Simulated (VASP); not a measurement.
A run of VASP 6.6.1 is set up as follows.

File INCAR:

```
  ALGO = Normal
  EDIFF = 1E-7
  EDIFFG = -0.01
  ENCUT = 600
  GGA = PE
  GGA_COMPAT = F
  IBRION = 2
  ISIF = 3
  ISMEAR = 0
  KPAR = 4
  LASPH = T
  LCHARG = F
  LREAL = F
  LWAVE = F
  NELM = 120
  NELMIN = 4
  NSW = 100
  PREC = Accurate
  SIGMA = 0.1
```

File KPOINTS:

```
k-points
0
Gamma
  18 18 10
```

POSCAR

```
Ru2F
1.0
    3.4009688831     -1.3324769532      0.0000000000
    3.4009688831      1.3324769532      0.0000000000
   -1.0302463332      0.0000000000      4.3486400566
Ru F
2 1
Direct
    0.3396124313      0.3396124313      0.3379072553
    0.6603875687      0.6603875687      0.6620927447
    0.0000000000      0.0000000000      0.0000000000
```

Potentials or basis: VASP PAW PBE potentials, release 64 (Ru_pv, F).

Run with:

```sh
$ cat potpaw_PBE.64/Ru_pv/POTCAR potpaw_PBE.64/F/POTCAR > POTCAR
$ mpirun -np 4 vasp_std > vasp.out
```

Task: Estimate the space group after relaxing (to 0.1 Å).

Result: C2/m (No. 12).

Task: Predict the relaxed cell.

Result: a = 3.650 Å, b = 3.650 Å, c = 4.461 Å, α = 102.14°, β = 102.14°, γ = 42.86°.

Task: What does it give for the band gap on the k mesh?

Result: Zero (an odd number of electrons rules out a gap without spin polarisation).

Final structure:
```
Ru F
1.0
     3.39736   -1.33332    0.00842
     3.39736    1.33332    0.00842
    -1.01839    0.00000    4.34326
Ru F
2 1
Direct
  0.33936 0.33936 0.33720
  0.66064 0.66064 0.66280
  0.00000 0.00000 0.00000
```

The PBE cell relaxation behind this (3 atoms in its input) needed 13 min of wall time on 4 MPI ranks of AMD EPYC 9755. The host was shared with other jobs.
